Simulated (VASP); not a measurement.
# Cu12H in VASP: further runs

The runs below take Cu12H through single point, with PBE.

Program: VASP 6.6.1. These are calculated values, not measurements. Logs are shortened: lines on timing, memory, paths and dates and some standing lists are left out, and cuts for length are marked.

## 1. The cell of the first run

The cell holds a slab with vacuum, 13 atoms: a = 5.132 Å, b = 5.132 Å, c = 19.028 Å, α = 90.00°, β = 90.00°, γ = 90.00°.

## 2. Single point, PBE

Input file INCAR:

```
ALGO     = Normal         # electronic algorithm
DIPOL    = 0.5 0.5 0.313
EDIFF    = 1E-6           # SCF threshold, eV
ENCUT    = 520            # plane-wave cutoff, eV
GGA      = PE             # functional
IDIPOL   = 3            
ISIF     = 2              # what is computed and relaxed
ISMEAR   = 0              # smearing method
LASPH    = True           # aspherical terms in the spheres
LCHARG   = False          # write CHGCAR
LDIPOL   = True         
LREAL    = False          # projectors in reciprocal space
LWAVE    = False          # write WAVECAR
NBANDS   = 78             # bands
NELM     = 80             # most SCF steps
PREC     = Accurate       # precision mode
SIGMA    = 0.1            # smearing width, eV
```

Input file KPOINTS:

```
k-points
0
Gamma
  5 5 1
```

Input file POSCAR:

```
Cu12H
1.0
    5.1319544695      0.0000000000      0.0000000000
    0.0000000000      5.1319544695      0.0000000000
    0.0000000000      0.0000000000     19.0279316189
Cu H
12 1
Direct
    0.2500000000      0.2500000000      0.2102172785
    0.2500000000      0.7500000000      0.2102172785
    0.7500000000      0.2500000000      0.2102172785
    0.7500000000      0.7500000000      0.2102172785
    0.0000000000      0.0000000000      0.3029241302
    0.0000000000      0.5000000000      0.3029241302
    0.5000000000      0.0000000000      0.3029241302
    0.5000000000      0.5000000000      0.3029241302
    0.2500000000      0.2500000000      0.3956253244
    0.2500000000      0.7500000000      0.3956253244
    0.7500000000      0.2500000000      0.3956253244
    0.7500000000      0.7500000000      0.3956253244
    0.4166666667      0.5000000000      0.4350354975
```

Potentials or basis: VASP PAW PBE potentials, release 64 (Cu, H).

Started as:

```bash
cat potpaw_PBE.64/Cu/POTCAR potpaw_PBE.64/H/POTCAR > POTCAR
mpirun -np 1 vasp_std > vasp.out
```

OUTCAR:

```text
EDIFF = 1E-6
   ENCUT = 520
   GGA = PE
   ISIF = 2
   ISMEAR = 0
   LASPH = True
   LREAL = False
   NELM = 80
   PREC = Accurate

 ion  position               nearest neighbor table
   1  0.250  0.250  0.210-   5 2.53   6 2.53   7 2.53   8 2.53   2 2.57   3 2.57   2 2.57   3 2.57

   2  0.250  0.750  0.210-   5 2.53   6 2.53   7 2.53   8 2.53   1 2.57   4 2.57   1 2.57   4 2.57

   3  0.750  0.250  0.210-   5 2.53   6 2.53   7 2.53   8 2.53   1 2.57   4 2.57   4 2.57   1 2.57
[... 4 lines left out ...]
                             6 2.57   7 2.57   6 2.57   7 2.57
   6  0.000  0.500  0.303-   9 2.53  10 2.53  11 2.53  12 2.53   1 2.53   2 2.53   3 2.53   4 2.53
                             5 2.57   8 2.57   5 2.57   8 2.57
   7  0.500  0.000  0.303-   9 2.53  10 2.53  11 2.53  12 2.53   1 2.53   2 2.53   3 2.53   4 2.53
                             5 2.57   8 2.57   8 2.57   5 2.57
   8  0.500  0.500  0.303-   9 2.53  10 2.53  11 2.53  12 2.53   1 2.53   2 2.53   3 2.53   4 2.53
                             6 2.57   7 2.57   7 2.57   6 2.57
   9  0.250  0.250  0.396-  13 1.71   6 2.53   7 2.53   8 2.53   5 2.53  11 2.57  10 2.57  10 2.57
                            11 2.57
  10  0.250  0.750  0.396-  13 1.71   6 2.53   7 2.53   8 2.53   5 2.53  12 2.57   9 2.57   9 2.57
                            12 2.57
  11  0.750  0.250  0.396-   5 2.53   6 2.53   7 2.53   8 2.53   9 2.57  12 2.57  12 2.57   9 2.57

  12  0.750  0.750  0.396-   5 2.53   6 2.53   7 2.53   8 2.53  10 2.57  11 2.57  11 2.57  10 2.57

  13  0.417  0.500  0.435-   9 1.71  10 1.71

  LATTYP: Found a simple tetragonal cell.
 ALAT       =     5.1319544695
 C/A-ratio  =     3.7077358601

  Lattice vectors:

 A1 = (   5.1319544695,   0.0000000000,   0.0000000000)
 A2 = (   0.0000000000,   5.1319544695,   0.0000000000)
 A3 = (   0.0000000000,   0.0000000000,  19.0279316189)

Analysis of symmetry for initial positions (statically):
=====================================================================
 Subroutine PRICEL returns:
 Original cell was already a primitive cell.

 Routine SETGRP: Setting up the symmetry group for a
 simple tetragonal supercell.

 Subroutine GETGRP returns: Found  2 space group operations
 (whereof  2 operations were pure point group operations)
 out of a pool of 16 trial point group operations.

The static configuration has the point symmetry C_1h.

Analysis of symmetry for dynamics (positions and initial velocities):
=====================================================================
 Subroutine PRICEL returns:
 Original cell was already a primitive cell.

 Routine SETGRP: Setting up the symmetry group for a
 simple tetragonal supercell.

 Subroutine GETGRP returns: Found  2 space group operations
 (whereof  2 operations were pure point group operations)
 out of a pool of 16 trial point group operations.

The dynamic configuration has the point symmetry C_1h.

 Subroutine INISYM returns: Found  2 space group operations
 (whereof  2 operations are pure point group operations),
 and found     1 'primitive' translations

----------------------------------------------------------------------------------------

                                     Primitive cell

  volume of cell :     501.1378

  direct lattice vectors                    reciprocal lattice vectors
     5.131954470  0.000000000  0.000000000     0.194857535  0.000000000  0.000000000
     0.000000000  5.131954470  0.000000000     0.000000000  0.194857535  0.000000000
     0.000000000  0.000000000 19.027931619     0.000000000  0.000000000  0.052554320

  length of vectors
     5.131954470  5.131954470 19.027931619     0.194857535  0.194857535  0.052554320

  position of ions in fractional coordinates (direct lattice)
     0.250000000  0.250000000  0.210217278
     0.250000000  0.750000000  0.210217278
     0.750000000  0.250000000  0.210217278
     0.750000000  0.750000000  0.210217278
     0.000000000  0.000000000  0.302924130
     0.000000000  0.500000000  0.302924130
     0.500000000  0.000000000  0.302924130
     0.500000000  0.500000000  0.302924130
     0.250000000  0.250000000  0.395625324
     0.250000000  0.750000000  0.395625324
[... 33 lines left out ...]
     0.000000000  0.000000000  0.052554320     0.000000000  0.000000000  1.000000000

  Length of vectors
     0.038971507  0.038971507  0.052554320

  Shift w.r.t. Gamma in fractional coordinates (k-lattice)
     0.000000000  0.000000000  0.000000000

 Subroutine IBZKPT returns following result:
 ===========================================

 Found      9 irreducible k-points:

 Following reciprocal coordinates:
            Coordinates               Weight
  0.000000  0.000000  0.000000      1.000000
  0.200000  0.000000  0.000000      2.000000
  0.000000  0.200000  0.000000      2.000000
  0.400000  0.000000  0.000000      2.000000
  0.000000  0.400000  0.000000      2.000000
  0.200000  0.200000  0.000000      4.000000
  0.400000  0.200000  0.000000      4.000000
 -0.200000  0.400000  0.000000      4.000000
  0.400000  0.400000  0.000000      4.000000
   k-points           NKPTS =      9   k-points in BZ     NKDIM =      9   number of bands    NBANDS=     78
   number of dos      NEDOS =    301   number of ions     NIONS =     13
   total plane-waves  NPLWV = 230400
   dimension x,y,z NGX =    40 NGY =   40 NGZ =  144
   dimension x,y,z NGXF=    80 NGYF=   80 NGZF=  288
   ions per type =              12   1
   NGX,Y,Z   is equivalent  to a cutoff of  12.96, 12.96, 12.58 a.u.
   NGXF,Y,Z  is equivalent  to a cutoff of  25.92, 25.92, 25.16 a.u.
 SYSTEM =  unknown system
   PREC   = accura    normal or accurate (medium, high low for compatibility)
   ISTART =      0    job   : 0-new  1-cont  2-samecut
   ICHARG =      2    charge: 1-file 2-atom 10-const
   ISPIN  =      1    spin polarized calculation?
   LNONCOLLINEAR =      F non collinear calculations
   LSORBIT =      F    spin-orbit coupling
   LASPH  =      T    aspherical Exc in radial PAW
   ENCUT  =  520.0 eV  38.22 Ry    6.18 a.u.   9.54  9.54 35.38*2*pi/ulx,y,z
   NELM   =     80;   NELMIN=  2; NELMDL= -5     # of ELM steps
   EDIFF  = 0.1E-05   stopping-criterion for ELM
   LREAL  =      F    real-space projection
   EDIFFG = 0.1E-04   stopping-criterion for IOM
   NSW    =      0    number of steps for IOM
   IBRION =     -1    ionic relax: 0-MD 1-quasi-New 2-CG
   NFREE  =      0    steps in history (QN), initial steepest desc. (CG)
   ISIF   =      2    stress and relaxation
   ISYM   =      2    0-nonsym 1-usesym 2-fastsym
   POTIM  = 0.5000    time-step for ionic-motion
   TEBEG  =    0.0;   TEEND  =   0.0 temperature during run
   PSTRESS=    0.0 pullay stress
   NELECT =     133.0000    total number of electrons
   NUPDOWN=      -1.0000    fix difference up-down
   EMIN   =  10.00;   EMAX   =-10.00  energy-range for DOS
   EFERMI =   0.00;   METHOD = LEGACY
   ISMEAR =     0;   SIGMA  =   0.10  broadening in eV -4-tet -1-fermi 0-gaus
   EFERMI_NEDOS =   21; number of points for ismear=-14 and -15
   IALGO  =     38    algorithm
   IMIX   =      4    mixing-type and parameters
     AMIX     =   0.40;   BMIX     =  1.00
     AMIX_MAG =   1.60;   BMIX_MAG =  1.00
  volume/ion in A,a.u.               =      38.55       260.14
  Fermi-wavevector in a.u.,A,eV,Ry     =   1.052058  1.988101 15.059280  1.106826
  Thomas-Fermi vector in A             =   2.187126
   LORBIT       =      0    0 simple, 1 ext, 2 COOP (PROOUT), +10 PAW based schemes
   GGA     = PE    functional components
   LHFCALC =     F    Hartree Fock is set to
   AEXX    =    0.0000 exact exchange contribution
   IVDW    =     0    specifies the selected vdW correction
   LEPSILON=     F    determine dielectric tensor
   LRPA    =     F    only Hartree local field effects (RPA)
 non-spin polarized calculation
 Gauss-broadening in eV      SIGMA  =   0.10
  energy-cutoff  :      520.00
  volume of cell :      501.14
 maximum number of plane-waves:     13595
 NGX is ok and might be reduce to    40

 number of electron     132.9999787 magnetization

 dipolmoment           0.000000      0.000000      0.013278 electrons x Angstroem

 Free energy of the ion-electron system (eV)
  ---------------------------------------------------
  ext. energy  EPLUGINS =         0.00000000
  ---------------------------------------------------
  free energy    TOTEN  =       -43.40455814 eV

  energy without entropy =      -43.36635389  energy(sigma->0) =      -43.38545602

 E-fermi :  -1.1225     XC(G=0):  -4.6408

 val. band max:       -1.1270463807   @ k =   0.0000   0.0000   0.0000
 cond. band min:      -1.1128679250   @ k =   0.2000   0.0000   0.0000
 fundamental gap:      0.0141784557
 Fermi energy:        -1.1224505115

 k-point     1 :       0.0000    0.0000    0.0000
  band No.  band energies     occupation
      1      -9.6793      2.00000
      2      -7.7570      2.00000
      3      -6.1267      2.00000
      4      -5.9833      2.00000
      5      -5.9659      2.00000
      6      -5.6689      2.00000
[... 718 lines left out ...]
     77       4.6749      0.00000
     78       4.7344      0.00000

------------------------ aborting loop because EDIFF is reached ----------------------------------------

 vacuum level on the upper side and lower side of the slab       (xc-potential included)        -0.072        -0.164

  FORCE on cell =-STRESS in cart. coord.  units (eV):
  Direction    XX          YY          ZZ          XY          YZ          ZX
  --------------------------------------------------------------------------------------
  -------------------------------------------------------------------------------------
  Total       -4.2048412     -4.2154888      1.3908742      0.0000000      0.0000000      0.0879238
  in kB      -13.4432108    -13.4772522      4.4467351      0.0000000      0.0000000      0.2810994
  external PRESSURE =      -7.4912426 kB  Pullay stress =       0.0000000 kB

 VOLUME and BASIS-vectors are now :
 -----------------------------------------------------------------------------
  energy-cutoff  :      520.00
  volume of cell :      501.14
      direct lattice vectors                 reciprocal lattice vectors
     5.131954470  0.000000000  0.000000000     0.194857535  0.000000000  0.000000000
     0.000000000  5.131954470  0.000000000     0.000000000  0.194857535  0.000000000
     0.000000000  0.000000000 19.027931619     0.000000000  0.000000000  0.052554320

 POSITION                                       TOTAL-FORCE (eV/Angst)
 -----------------------------------------------------------------------------------
      1.28299      1.28299      4.00000         0.027911      0.033945     -0.030501
      1.28299      3.84897      4.00000         0.027911     -0.033945     -0.030501
      3.84897      1.28299      4.00000        -0.031623      0.019084     -0.051178
      3.84897      3.84897      4.00000        -0.031623     -0.019084     -0.051178
      0.00000      0.00000      5.76402         0.078518      0.000000      0.143578
      0.00000      2.56598      5.76402        -0.109981      0.000000     -0.151666
      2.56598      0.00000      5.76402        -0.052640      0.000000     -0.110330
      2.56598      2.56598      5.76402         0.100877      0.000000     -0.388895
      1.28299      1.28299      7.52793         0.002221      0.039707      0.223874
      1.28299      3.84897      7.52793         0.002221     -0.039707      0.223874
      3.84897      1.28299      7.52793        -0.068309     -0.002520      0.097618
      3.84897      3.84897      7.52793        -0.068309      0.002520      0.097618
      2.13831      2.56598      8.27783         0.122827      0.000000      0.027687
 -----------------------------------------------------------------------------------
    total drift:                               -0.000069      0.000000      0.002229

  FREE ENERGIE OF THE ION-ELECTRON SYSTEM (eV)
  ---------------------------------------------------
  free  energy   TOTEN  =       -43.4045581398 eV

  energy  without entropy=      -43.3663538928  energy(sigma->0) =      -43.38545602

 vacuum level on the upper side and lower side of the slab         3.504         3.406
```

Run time: 8.2 min. Hardware: 1 thread of AMD EPYC 9R45 (Zen 5), shared host; peak memory 0.61 GiB.

Results:

```yaml
Free_energy: -43.4046 eV
Largest_force: 0.402 eV/Å
Band_gap_on_the_k_mesh: zero (an odd number of electrons rules out a gap without spin polarisation)
```

Forces in eV/Å, atoms in the order of the input:
```
Cu   0.028  0.034 -0.031
Cu   0.028 -0.034 -0.031
Cu  -0.032  0.019 -0.051
Cu  -0.032 -0.019 -0.051
Cu   0.079  0.000  0.144
Cu  -0.110  0.000 -0.152
Cu  -0.053  0.000 -0.110
Cu   0.101  0.000 -0.389
Cu   0.002  0.040  0.224
Cu   0.002 -0.040  0.224
Cu  -0.068 -0.003  0.098
Cu  -0.068  0.003  0.098
H    0.123  0.000  0.028
```

Levels at points of the mesh, in eV from the Fermi level:
```tsv
k point	band 64	band 65	band 66	band 67	band 68	band 69	band 70	band 71
(0.00, 0.00, 0.00)	-0.63	-0.22	-0.22	-0.05	-0.02	0.00	1.08	2.47
```

[end of part 1 of 2]

The gap in the log of VASP goes by the Fermi energy; the results here count the filled bands.